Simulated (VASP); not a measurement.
# B16WN18 (a cell with a defect) in VASP: notebook, part 2 of 2

VASP 6.6.1. Earlier steps stand in the parts before.

### 4 Single point, PBE, collinear spin

Contents of INCAR:

```
SYSTEM = B16WN18
ALGO = Normal ; EDIFF = 1E-6
ENCUT = 520 ; GGA = PE
GGA_COMPAT = .False. ; ISIF = 2
ISMEAR = -1 ; ISPIN = 2
LASPH = .True. ; LCHARG = .True.
LELF = .True. ; LMAXMIX = 4
LORBIT = 11 ; LREAL = Auto
LVHAR = .True. ; LWAVE = .False.
MAGMOM = 0 0 0.01 0 0 0 0 0 0 0 0 0 0 0 0 0 0 0 0 0.05 0 0.05 0 0.03 0 0.03 0 0.01 0 0.01 0 0.41 0 0.01 0 ; NBANDS = 103
NELECT = 151.0 ; NELM = 200
NUPDOWN = 1.0 ; PREC = Accurate
SIGMA = 0.01
```

Contents of KPOINTS:

```
k-points
0
Gamma
  1 1 1
  0 0 0
```

Contents of POSCAR:

```
B16WN18
1.0
    7.4650312844      0.0000000000      0.0000000000
   -3.7325156422      6.4649067324      0.0000000000
    0.0000000000      0.0000000000      6.4954828762
B W N
16 1 18
Direct
    0.1494760750      0.2614033465      0.2606627880
    0.1498417690      0.5918701688      0.2376398229
    0.1640167237      0.4131544766      0.7540305856
    0.1488244483      0.9218908371      0.2646469645
    0.1764399651      0.7437360789      0.7413027039
    0.4891661714      0.2618330233      0.2590251014
    0.5179353608      0.0514369998      0.8096293275
    0.4843081970      0.5922486566      0.2358704647
    0.4843155080      0.9251320242      0.2577721245
    0.5031837617      0.7149319179      0.7331197415
    0.8180515432      0.2596558247      0.2548255008
    0.8354218305      0.0592750430      0.7593799928
    0.8174992863      0.5922051355      0.2376009731
    0.8327741114      0.3983923035      0.7555705802
    0.8169064864      0.9251523421      0.2477224160
    0.8487932782      0.7393689741      0.7010136534
    0.2779896133      0.1734208808      0.6665677402
    0.0547852370      0.1903932605      0.7735807455
    0.2637771317      0.1500911570      0.3104988421
    0.0570043807      0.5233840962      0.7644953579
    0.2607292170      0.4803830782      0.2332880282
    0.0761170259      0.8625185785      0.6908519022
    0.2614606879      0.8151206671      0.2503956908
    0.4171536543      0.1616010192      0.8779118326
    0.5956615600      0.1481865362      0.2702692794
    0.3777388937      0.4922704667      0.7016213372
    0.5946367494      0.4812222734      0.2344019043
    0.3990628405      0.8345887513      0.7627777431
    0.5945830460      0.8148811575      0.2431414838
    0.7328981589      0.1744002545      0.7775254642
    0.9287124332      0.1482415797      0.2582327021
    0.7480725342      0.5188849160      0.6872453277
    0.9278308784      0.4812508848      0.2422668315
    0.7287165572      0.8380433389      0.7312009310
    0.9291529599      0.8157942866      0.2397081380
```

Potentials or basis: VASP PAW PBE potentials, release 64 (B, W_sv, N).

The run is started by

```bash
$ cat potpaw_PBE.64/B/POTCAR potpaw_PBE.64/W_sv/POTCAR potpaw_PBE.64/N/POTCAR > POTCAR
$ mpirun -np 1 vasp_gam > vasp.out
```

OUTCAR:

```text
SYSTEM = B16WN18
   EDIFF = 1E-6
   ENCUT = 520
   GGA = PE
   ISIF = 2
   ISMEAR = -1
   ISPIN = 2
   LASPH = .True.
   LORBIT = 11
   LREAL = Auto
   NELECT = 151.0
   NELM = 200
   NUPDOWN = 1.0
   PREC = Accurate

 ion  position               nearest neighbor table
   1  0.149  0.261  0.261-  21 1.43  31 1.43  19 1.49
   2  0.150  0.592  0.238-  33 1.44  21 1.44  23 1.45
   3  0.164  0.413  0.754-  20 1.41  26 1.44  18 1.45  17 2.40
   4  0.149  0.922  0.265-  23 1.42  35 1.43  19 1.51
   5  0.176  0.744  0.741-  20 1.43  28 1.45  22 1.46
   6  0.489  0.262  0.259-  25 1.43  27 1.43  19 1.50
   7  0.518  0.051  0.810-  30 1.41  24 1.43  28 1.44  17 2.56
   8  0.484  0.592  0.236-  27 1.43  29 1.44  21 1.45
[... 486 lines left out ...]
     -1.45888      4.80818      4.81512         0.287099     -0.358640     -0.073741
      2.67434      1.69273      1.68249         0.069453      0.242508      0.032691
[... 27 lines left out ...]
      2.31188      5.41787      4.74950        -0.153766      0.523946      0.064085
      3.89119      5.27403      1.55702        -0.017386      0.030338     -0.051583
 -----------------------------------------------------------------------------------
    total drift:                                0.001212      0.001857      0.001934

  FREE ENERGIE OF THE ION-ELECTRON SYSTEM (eV)
  ---------------------------------------------------
  free  energy   TOTEN  =      -305.4359233415 eV

  energy  without entropy=     -305.4359233415  energy(sigma->0) =     -305.43592334

 total charge

# of ion       s       p       d       tot
------------------------------------------
    1        0.735   1.425   0.000   2.159
    2        0.737   1.442   0.000   2.179
    3        0.755   1.481   0.000   2.235
    4        0.733   1.406   0.000   2.139
    5        0.734   1.414   0.000   2.148
    6        0.733   1.419   0.000   2.152
[... 27 lines left out ...]
   34        1.219   2.798   0.000   4.017
   35        1.219   2.827   0.000   4.046
--------------------------------------------------
tot         36.342  79.200   3.340 118.881

 magnetization (x)

# of ion       s       p       d       tot
------------------------------------------
    1        0.000   0.001   0.000   0.001
    2       -0.000   0.000   0.000   0.000
    3       -0.000   0.019   0.000   0.019
    4       -0.000   0.000   0.000  -0.000
    5       -0.001   0.000   0.000  -0.001
    6       -0.000  -0.000   0.000  -0.000
[... 27 lines left out ...]
   34        0.001   0.010   0.000   0.011
   35       -0.000  -0.000   0.000  -0.000
--------------------------------------------------
tot          0.039   0.723   0.002   0.764
```

Wall time 3 min (1 thread of Intel Xeon 6975P-C (Granite Rapids), shared host); peak memory 0.48 GiB.

Results:

```
Free energy                                           : -305.4359 eV
Largest force                                         : 0.968 eV/Å
Net moment                                            : 1.00 μB per cell
Site moments                                          : B +0.00, +0.02, -0.00, -0.01 (each value once); W +0.01; N +0.01, -0.00, +0.06, +0.00, +0.03, +0.04, +0.02, +0.52 (each value once) μB
Valence electrons inside the program's atomic spheres : B 2.16, 2.18, 2.23, 2.14, 2.15, 2.24, 2.19, 2.08, 2.22, 2.17 (each value once); W 12.16; N 3.99, 3.96, 4.04, 4.05, 3.90, 3.84, 4.01, 3.82, 4.02 (each value once)
```

Forces in eV/Å, atoms in the order of the input:
```
B   -0.333  0.301 -0.103
B   -0.144  0.066 -0.057
B    0.140 -0.151  0.085
B   -0.027 -0.143 -0.021
B    0.287 -0.359 -0.074
B    0.069  0.243  0.033
B    0.478 -0.285 -0.166
B   -0.213  0.049 -0.033
B   -0.176  0.065  0.060
B    0.408 -0.255 -0.409
B   -0.108  0.220 -0.024
B    0.403 -0.530  0.110
B    0.065  0.041 -0.049
B    0.201 -0.392 -0.107
B   -0.083  0.117  0.065
B   -0.157 -0.423 -0.122
W   -0.219 -0.121 -0.001
N   -0.413  0.417 -0.325
N    0.183 -0.158  0.475
N   -0.146  0.556 -0.018
N    0.204 -0.192 -0.066
N    0.529  0.545 -0.367
N    0.095 -0.060  0.009
N    0.202 -0.227 -0.151
N   -0.090 -0.160  0.018
N   -0.518 -0.022 -0.115
N   -0.114 -0.314 -0.119
N   -0.368  0.322  0.576
N    0.119 -0.189  0.008
N   -0.545  0.595  0.534
N    0.159 -0.237  0.075
N    0.250  0.271  0.283
N    0.031 -0.148 -0.016
N   -0.154  0.524  0.064
N   -0.017  0.030 -0.052
```

Caveat: the k points lie up to 0.97 Å⁻¹ apart, too coarse for converged energies, forces and pressures; the cell carries a net charge on a neutralising background, which shifts energy and pressure; the total moment is fixed, so each spin has its own Fermi level and the state may be an excited one.
